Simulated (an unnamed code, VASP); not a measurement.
**Mn2AlCu3: VASP beside the unnamed code**

```
Mn Al Cu
1.0
     2.95045   -3.83468    0.00000
     2.95045    3.83468    0.00000
     0.00000    0.00000    4.21958
Mn Al Cu
2 1 3
Direct
  0.00000 0.50000 0.50000
  0.50000 0.00000 0.50000
  0.50000 0.50000 0.50000
  0.86181 0.86181 0.50000
  0.13819 0.13819 0.50000
  0.50000 0.50000 0.00000
```

Alike in both runs: task relaxation of cell and atoms; functional PBE; k mesh 4 × 4 × 4; occupations gaussian, width 0.1 eV; collinear spin.

|  | VASP | unnamed code |
| --- | --- | --- |
| version | VASP 6.6.1 | unnamed code |
| potentials or method | VASP PAW PBE potentials, release 64 (Mn_pv, Al, Cu), cutoff 600 eV | scalar-relativistic, plane waves, PAW |
| valence electrons in the cell | 62 | 90 |

The unnamed code gave:

| Property | Result |
| --- | --- |
| gap on the k mesh at the Fermi level, each at its own relaxed structure (eV) | none |
| net moment per atom (μB) | 1.50 |
| size of the moment on the site where the two differ most (μB) | 3.98 |
| relaxed volume (Å³/atom) | 24.77 |
| relaxed length of the cell vector where the two differ most in proportion (Å) | 5.805 |

What did VASP give for the same quantities?

gap on the k mesh at the Fermi level, each at its own relaxed structure (eV): none; net moment per atom (μB): 1.50; size of the moment on the site where the two differ most (μB): 4.13; relaxed volume (Å³/atom): 24.61; relaxed length of the cell vector where the two differ most in proportion (Å): 5.786.

Site moments also hang on the region over which each program counts them. A gap of «none» marks a metal or a gap that the smearing closes. VASP's potentials hold 62 valence electrons a cell and the unnamed code's 90, so a difference there can come from the potentials and not from the codes.

The k mesh is coarse, so the values compare programs but aren't converged. Noted on VASP's run: the volume moved by over 15 %.

Run times:

- unnamed code: 98 s of wall time on 4 threads of an Intel Xeon at 2.7 GHz, started by `dft run input.yaml --threads 4 --pin off --max-ram 8192MiB --backend cpu --events-out ev --progress --plain --runs-dir out`.

Each time is that of a single run on a shared host, so it is rough. The unnamed code's time covers its whole relaxation, of 12 steps. The unnamed code was a development build.
